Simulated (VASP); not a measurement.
# Nb (R-3m) in VASP: single point with PBEsol

Aim: the single point of Nb with PBEsol.

Everything below comes from runs of VASP 6.6.1. Logs are shortened: lines on timing, memory, paths and dates and some standing lists are left out, and cuts for length are marked.

### 1 The cell of the first run

It takes space group R-3m (No. 166, trigonal). The conventional cell has a = 2.874 Å, b = 2.874 Å, c = 14.088 Å, α = 90.00°, β = 90.00°, γ = 120.00°. Nb (site symmetry -3m) has 6 Nb at 2.87 Å within 3.8 Å.

### 2 Single point, PBEsol

Contents of INCAR:

```
SYSTEM = Nb
PREC = Accurate ; ENCUT = 500
EDIFF = 1E-6 ; ISMEAR = 1
SIGMA = 0.1 ; LREAL = .False.
LASPH = .True. ; NELM = 120
ALGO = Normal ; ISIF = 2
LWAVE = .False. ; LCHARG = .False.
GGA = PS ; NBANDS = 12
GGA_COMPAT = .False.
```

Contents of KPOINTS:

```
Automatic mesh
0
Gamma
  9 9 9
  0 0 0
```

Contents of POSCAR:

```
Nb
1.0
    1.4370470000      0.8296790000      4.6959430000
   -1.4370470000      0.8296790000      4.6959430000
    0.0000000000     -1.6593590000      4.6959430000
Nb
1
Direct
    0.0000000000      0.0000000000      0.0000000000
```

Potentials or basis: VASP PAW PBE potentials, release 64 (Nb_sv).

Launch:

```console
$ cat potpaw_PBE.64/Nb_sv/POTCAR > POTCAR
$ mpirun -np 1 vasp_std > vasp.out
```

OUTCAR:

```text
SYSTEM = Nb
   PREC = Accurate
   ENCUT = 500
   EDIFF = 1E-6
   ISMEAR = 1
   LREAL = .False.
   LASPH = .True.
   NELM = 120
   ISIF = 2
   GGA = PS

 ion  position               nearest neighbor table
   1  0.000  0.000  0.000-

  LATTYP: Found a trigonal (rhomboedric) cell.
 ALAT       =     4.9804971622
 COS(alpha) =     0.8334952810

  Lattice vectors:

 A1 = (   1.4370470000,   0.8296790000,   4.6959430000)
 A2 = (  -1.4370470000,   0.8296790000,   4.6959430000)
 A3 = (   0.0000000000,  -1.6593590000,   4.6959430000)

Analysis of symmetry for initial positions (statically):
=====================================================================
 Subroutine PRICEL returns:
 Original cell was already a primitive cell.

 Routine SETGRP: Setting up the symmetry group for a
 trigonal (rhombohedral) supercell.

 Subroutine GETGRP returns: Found 12 space group operations
 (whereof 12 operations were pure point group operations)
 out of a pool of 12 trial point group operations.

The static configuration has the point symmetry D_3d.

Analysis of symmetry for dynamics (positions and initial velocities):
=====================================================================
 Subroutine PRICEL returns:
 Original cell was already a primitive cell.

 Routine SETGRP: Setting up the symmetry group for a
 trigonal (rhombohedral) supercell.

 Subroutine GETGRP returns: Found 12 space group operations
 (whereof 12 operations were pure point group operations)
 out of a pool of 12 trial point group operations.

The dynamic configuration has the point symmetry D_3d.

 Subroutine INISYM returns: Found 12 space group operations
 (whereof 12 operations are pure point group operations),
 and found     1 'primitive' translations

----------------------------------------------------------------------------------------

                                     Primitive cell

  volume of cell :      33.5935

  direct lattice vectors                    reciprocal lattice vectors
     1.437047000  0.829679000  4.695943000     0.347935732  0.200880822  0.070983272
    -1.437047000  0.829679000  4.695943000    -0.347935732  0.200880822  0.070983272
     0.000000000 -1.659359000  4.695943000     0.000000000 -0.401761644  0.070983229

  length of vectors
     4.980497162  4.980497162  4.980497259     0.407984072  0.407984072  0.407984115

  position of ions in fractional coordinates (direct lattice)
     0.000000000  0.000000000  0.000000000

  ion indices of the primitive-cell ions
   primitive index   ion index
                 1           1

----------------------------------------------------------------------------------------

 KPOINTS: Automatic mesh

Automatic generation of k-mesh.
 Grid dimensions read from file:
 generate k-points for:    9    9    9

 Generating k-lattice:

  Cartesian coordinates                     Fractional coordinates (reciprocal lattice)
     0.038659526  0.022320091  0.007887030     0.111111111  0.000000000  0.000000000
    -0.038659526  0.022320091  0.007887030     0.000000000  0.111111111  0.000000000
     0.000000000 -0.044640183  0.007887025     0.000000000  0.000000000  0.111111111

  Length of vectors
     0.045331564  0.045331564  0.045331568

  Shift w.r.t. Gamma in fractional coordinates (k-lattice)
     0.000000000  0.000000000  0.000000000

 Subroutine IBZKPT returns following result:
 ===========================================

 Found     85 irreducible k-points:

 Following reciprocal coordinates:
            Coordinates               Weight
  0.000000  0.000000  0.000000      1.000000
  0.111111  0.000000  0.000000      6.000000
  0.222222  0.000000  0.000000      6.000000
  0.333333  0.000000 -0.000000      6.000000
  0.444444  0.000000  0.000000      6.000000
  0.111111  0.111111  0.000000      6.000000
[... 16 lines left out ...]
 -0.333333  0.333333  0.000000      6.000000
  0.444444  0.444444  0.000000      6.000000
 [... further k-points ...]
   k-points           NKPTS =     85   k-points in BZ     NKDIM =     85   number of bands    NBANDS=     12
   number of dos      NEDOS =    301   number of ions     NIONS =      1
   total plane-waves  NPLWV =  46656
   dimension x,y,z NGX =    36 NGY =   36 NGZ =   36
   dimension x,y,z NGXF=    72 NGYF=   72 NGZF=   72
   ions per type =               1
   NGX,Y,Z   is equivalent  to a cutoff of  12.02, 12.02, 12.02 a.u.
   NGXF,Y,Z  is equivalent  to a cutoff of  24.03, 24.03, 24.03 a.u.
 SYSTEM =  Nb
   PREC   = accura    normal or accurate (medium, high low for compatibility)
   ISTART =      0    job   : 0-new  1-cont  2-samecut
   ICHARG =      2    charge: 1-file 2-atom 10-const
   ISPIN  =      1    spin polarized calculation?
   LNONCOLLINEAR =      F non collinear calculations
   LSORBIT =      F    spin-orbit coupling
   LASPH  =      T    aspherical Exc in radial PAW
   ENCUT  =  500.0 eV  36.75 Ry    6.06 a.u.   9.08  9.08  9.08*2*pi/ulx,y,z
   NELM   =    120;   NELMIN=  2; NELMDL= -5     # of ELM steps
   EDIFF  = 0.1E-05   stopping-criterion for ELM
   LREAL  =      F    real-space projection
   EDIFFG = 0.1E-04   stopping-criterion for IOM
   NSW    =      0    number of steps for IOM
   IBRION =     -1    ionic relax: 0-MD 1-quasi-New 2-CG
   NFREE  =      0    steps in history (QN), initial steepest desc. (CG)
   ISIF   =      2    stress and relaxation
   ISYM   =      2    0-nonsym 1-usesym 2-fastsym
   POTIM  = 0.5000    time-step for ionic-motion
   TEBEG  =    0.0;   TEEND  =   0.0 temperature during run
   PSTRESS=    0.0 pullay stress
   NELECT =      13.0000    total number of electrons
   NUPDOWN=      -1.0000    fix difference up-down
   EMIN   =  10.00;   EMAX   =-10.00  energy-range for DOS
   EFERMI =   0.00;   METHOD = LEGACY
   ISMEAR =     1;   SIGMA  =   0.10  broadening in eV -4-tet -1-fermi 0-gaus
   EFERMI_NEDOS =   21; number of points for ismear=-14 and -15
   IALGO  =     38    algorithm
   IMIX   =      4    mixing-type and parameters
     AMIX     =   0.40;   BMIX     =  1.00
     AMIX_MAG =   1.60;   BMIX_MAG =  1.00
  volume/ion in A,a.u.               =      33.59       226.70
  Fermi-wavevector in a.u.,A,eV,Ry     =   1.192992  2.254428 19.364217  1.423230
  Thomas-Fermi vector in A             =   2.329017
   LORBIT       =      0    0 simple, 1 ext, 2 COOP (PROOUT), +10 PAW based schemes
   GGA     = PS    functional components
   LHFCALC =     F    Hartree Fock is set to
   AEXX    =    0.0000 exact exchange contribution
   IVDW    =     0    specifies the selected vdW correction
   LEPSILON=     F    determine dielectric tensor
   LRPA    =     F    only Hartree local field effects (RPA)
 non-spin polarized calculation
 Methfessel and Paxton  Order N= 1 SIGMA  =   0.10
  energy-cutoff  :      500.00
  volume of cell :       33.59
 maximum number of plane-waves:       864
   NGX = 19   NGY = 19   NGZ = 19

 number of electron      13.0000000 magnetization

 Free energy of the ion-electron system (eV)
  ---------------------------------------------------
  ext. energy  EPLUGINS =         0.00000000
  ---------------------------------------------------
  free energy    TOTEN  =        -8.73198585 eV

  energy without entropy =       -8.73113460  energy(sigma->0) =       -8.73170210

 E-fermi :   4.4995     XC(G=0):  -9.1926

 val. band max:        4.4646138673   @ k =  -0.1111   0.1111   0.1111
 cond. band min:       4.5155561817   @ k =   0.2222   0.0000   0.0000
 fundamental gap:      0.0509423145
 Fermi energy:         4.4995186925

 k-point     1 :       0.0000    0.0000    0.0000
  band No.  band energies     occupation
      1     -50.6039      2.00000
      2     -26.8872      2.00000
      3     -25.8502      2.00000
      4     -25.8502      2.00000
      5      -0.1904      2.00000
      6       2.6475      2.00000
      7       4.9237     -0.00000
      8       4.9237     -0.00000
      9       7.4842      0.00000
     10       7.6271      0.00000
     11       7.6271      0.00000
     12      12.9352      0.00000

 k-point     2 :       0.1111    0.0000    0.0000
  band No.  band energies     occupation
      1     -50.5818      2.00000
      2     -26.8657      2.00000
      3     -26.0028      2.00000
      4     -25.8844      2.00000
      5       0.2795      2.00000
      6       2.9017      2.00000
      7       4.5469      0.28882
      8       5.3314     -0.00000
      9       5.8777     -0.00000
     10       7.4960      0.00000
     11       9.2813      0.00000
     12      13.1071      0.00000

 k-point     3 :       0.2222    0.0000    0.0000
  band No.  band energies     occupation
      1     -50.5253      2.00000
      2     -26.8108      2.00000
      3     -26.3779      2.00000
      4     -25.9703      2.00000
      5       1.3523      2.00000
      6       3.3614      2.00000
      7       4.2632      2.00417
      8       4.5156      0.73239
      9       6.4843     -0.00000
     10       7.1819      0.00000
     11      10.6684      0.00000
     12      13.7502      0.00000
[... 286 lines left out ...]
 k-point    23 :      -0.3333    0.3333    0.0000
  band No.  band energies     occupation
      1     -50.3869      2.00000
      2     -26.7167      2.00000
      3     -26.7166      2.00000
      4     -26.6770      2.00000
      5       3.8820      2.00000
      6       4.0262      2.00000
      7       4.1674      2.00003
      8       4.2345      2.00116
      9       6.0819     -0.00000
     10      12.1804      0.00000
     11      12.3554      0.00000
     12      13.1379      0.00000

 k-point    24 :       0.4444    0.4444    0.0000
  band No.  band energies     occupation
      1     -50.4172      2.00000
      2     -27.0442      2.00000
      3     -26.7069      2.00000
      4     -26.1279      2.00000
      5       1.3935      2.00000
      6       2.6318      2.00000
      7       5.8514     -0.00000
      8       6.7123      0.00000
      9       7.3063      0.00000
     10       9.5612      0.00000
     11      10.3183      0.00000
     12      13.5541      0.00000

 [... further k-points ...]

------------------------ aborting loop because EDIFF is reached ----------------------------------------

  FORCE on cell =-STRESS in cart. coord.  units (eV):
  Direction    XX          YY          ZZ          XY          YZ          ZX
  --------------------------------------------------------------------------------------
  -------------------------------------------------------------------------------------
  Total       -3.2510532     -3.2510521     -2.0608724      0.0000000      0.0000001     -0.0000000
  in kB     -155.0527055   -155.0526535    -98.2893296      0.0000000      0.0000070     -0.0000000
  external PRESSURE =    -136.1315629 kB  Pullay stress =       0.0000000 kB

 VOLUME and BASIS-vectors are now :
 -----------------------------------------------------------------------------
  energy-cutoff  :      500.00
  volume of cell :       33.59
      direct lattice vectors                 reciprocal lattice vectors
     1.437047000  0.829679000  4.695943000     0.347935732  0.200880822  0.070983272
    -1.437047000  0.829679000  4.695943000    -0.347935732  0.200880822  0.070983272
     0.000000000 -1.659359000  4.695943000     0.000000000 -0.401761644  0.070983229

 POSITION                                       TOTAL-FORCE (eV/Angst)
 -----------------------------------------------------------------------------------
      0.00000      0.00000      0.00000         0.000000      0.000000      0.000000
 -----------------------------------------------------------------------------------
    total drift:                                0.000000      0.000000     -0.000000

  FREE ENERGIE OF THE ION-ELECTRON SYSTEM (eV)
  ---------------------------------------------------
  free  energy   TOTEN  =        -8.7319858469 eV

  energy  without entropy=       -8.7311346012  energy(sigma->0) =       -8.73170210
```

Wall time 22 s (1 thread of Intel Xeon 6975P-C (Granite Rapids), shared host); peak memory 0.2 GiB.

What came out:

| Quantity | Value |
| --- | --- |
| Free energy | -8.7320 eV |
| Pressure | -13.6 GPa |
| Band gap on the k mesh | zero (an odd number of electrons rules out a gap without spin polarisation) |

Levels at points of the mesh, in eV from the Fermi level:
```csv
k point,band 3,band 4,band 5,band 6,band 7,band 8,band 9,band 10
"(0.00, 0.00, 0.00)",-30.35,-30.35,-4.69,-1.85,0.42,0.42,2.98,3.13
```

Caveat: the cell stands under tension; the PAW data sets were made with another functional, which shifts forces and pressure a little.
